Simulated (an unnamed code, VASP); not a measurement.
One calculation of BiTeI, two programs

The input INCAR:

```
  PREC = Accurate
  ENCUT = 400
  EDIFF = 1E-6
  ISMEAR = 0
  SIGMA = 0.01
  LREAL = False
  LASPH = True
  NELM = 120
  ALGO = Normal
  ISIF = 2
  LWAVE = False
  LCHARG = False
  LDIPOL = True
  IDIPOL = 3
  DIPOL = 0.5 0.5 0.292
  GGA = CA
  NBANDS = 21
  GGA_COMPAT = False
  NELMDL = -8
```

The input KPOINTS:

```
Automatic mesh
0
Gamma
  6 6 1
```

Contents of POSCAR:

```
BiTeI
1.0
    4.4018413670      0.0000000000      0.0000000000
   -2.2009206835      3.8121064472      0.0000000000
    0.0000000000      0.0000000000     30.7952756536
Bi Te I
1 1 1
Direct
    0.0000000000      0.0000000000      0.2962930924
    0.3333333333      0.6666666667      0.3512277684
    0.6666666667      0.3333333333      0.2292369997
```

Input for the unnamed code:

```yaml
crystal:
  lattice:
    - [4.401841367, 0.0, 0.0]
    - [-2.2009206835, 3.8121064472, 0.0]
    - [0.0, 0.0, 30.7952756536]
  atoms:
    - { symbol: Bi, position: [0.0, 0.0, 0.2962930924] }
    - { symbol: Te, position: [0.3333333333, 0.6666666667, 0.3512277684] }
    - { symbol: I, position: [0.6666666667, 0.3333333333, 0.2292369997] }
  periodic: [true, true, false]
kpoints:
  mp_grid: { grid: [6, 6, 1] }
hamiltonian:
  xc: lda
scf:
  occupations: { method: fixed }
output:
  optics:
    e_range: [0.5, 6]
    de: 0.05
    sigma: 0.05
    scissors: 0.6
    scheme: fermi_dirac
    bands: { spectra_wanted_up_to: 6 }
    kdotp_interpolation: "off"
```

Alike in both runs: task single point; functional LDA; k mesh 6 × 6 × 1; no spin polarisation.

|  | VASP | unnamed code |
| --- | --- | --- |
| version | VASP 6.6.1 | unnamed code |
| potentials or method | VASP PAW LDA potentials, release 64 (Bi_d, Te, I) | plane waves, PAW |
| plane-wave cutoff (eV) | 400 | 420 |
| occupations | gaussian, width 0.01 eV | fixed |
| valence electrons in the cell | 28 | 48 |

The unnamed code gave:

| Item | Value |
| --- | --- |
| gap on the k mesh at the Fermi level (eV) | 1.45 |

Task: Estimate VASP's values.

Result: gap on the k mesh at the Fermi level (eV): 1.44.

LDA's correlation is that of Perdew and Zunger in VASP and of Perdew and Wang (1992) in the unnamed code. VASP's potentials hold 28 valence electrons a cell and the unnamed code's 48, so a difference there can come from the potentials and not from the codes.

Neither program's run includes spin-orbit coupling.

How long it took:

- unnamed code: 20 s of wall time on 4 threads of an Arm Neoverse V1, started by `dft run input.yaml --threads 4 --pin off --max-ram 5529MiB --backend cpu --events-out ev --progress --plain --runs-dir out`.

Each run was timed once on a shared host, so it is rough. A run may also have computed things that aren't shown. The unnamed code was a development build. These times show the scale of the cost.
